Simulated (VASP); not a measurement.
Write the native input for VASP 6.6.1 that does the following.

```
Task                    : single point
Functional              : PBE
Potentials or basis     : VASP PAW PBE potentials, release 64 (Pb_d)
Cutoff                  : 400 eV
k mesh                  : 14 × 14 × 14
Occupations             : gaussian, width 0.1 eV
Spin                    : no spin polarisation
Dipole correction       : no
k mesh for the DOS      : 21 × 21 × 21
Occupations for the DOS : tetrahedron
Further INCAR settings  : ALGO = Normal; EDIFF = 1e-06
```

The system is Pb.

```
CELL_PARAMETERS angstrom
0.00000 2.52056 2.52056
2.52056 0.00000 2.52056
2.52056 2.52056 0.00000
ATOMIC_POSITIONS crystal
Pb 0.00000 0.00000 0.00000
```

The input as run:

POSCAR

```
Pb
1.0
    0.0000000000      2.5205630120      2.5205630120
    2.5205630120      0.0000000000      2.5205630120
    2.5205630120      2.5205630120      0.0000000000
Pb
1
Direct
    0.0000000000      0.0000000000      0.0000000000
```

INCAR.step1

```
SYSTEM = Pb
ALGO = Normal
EDIFF = 1E-6
ENCUT = 400
GGA = PE
GGA_COMPAT = .FALSE.
ISIF = 2
ISMEAR = 0
LASPH = .TRUE.
LCHARG = .TRUE.
LORBIT = 11
LREAL = .FALSE.
LWAVE = .FALSE.
NBANDS = 13
NEDOS = 2001
NELM = 120
PREC = Accurate
SIGMA = 0.1
```

KPOINTS.step1

```
k-points
0
G
  14 14 14
  0 0 0
```

INCAR.step2

```
SYSTEM = Pb
ALGO = Normal
EDIFF = 1E-6
ENCUT = 400
GGA = PE
GGA_COMPAT = .FALSE.
ICHARG = 11
ISIF = 2
ISMEAR = -5
LASPH = .TRUE.
LCHARG = .FALSE.
LORBIT = 11
LREAL = .FALSE.
LWAVE = .FALSE.
NEDOS = 1001
NELM = 120
PREC = Accurate
SIGMA = 0.1
```

KPOINTS.step2

```
k-points
0
G
  21 21 21
  0 0 0
```

Potentials or basis: VASP PAW PBE potentials, release 64 (Pb_d).

Run with:

```sh
$ cat potpaw_PBE.64/Pb_d/POTCAR > POTCAR
$ cp INCAR.step1 INCAR
$ cp KPOINTS.step1 KPOINTS
$ mpirun -np 1 vasp_std > vasp.out
$ cp INCAR.step2 INCAR
$ cp KPOINTS.step2 KPOINTS
$ mpirun -np 1 vasp_std > vasp.out
```

It gave:

```yaml
Valence_electrons_inside_the_program's_atomic_spheres: Pb 11.93
```

Wall time 28 s on 1 thread of Intel(R) Xeon(R) Processor (Emerald Rapids), on a shared host, peak memory 0.19 GiB.
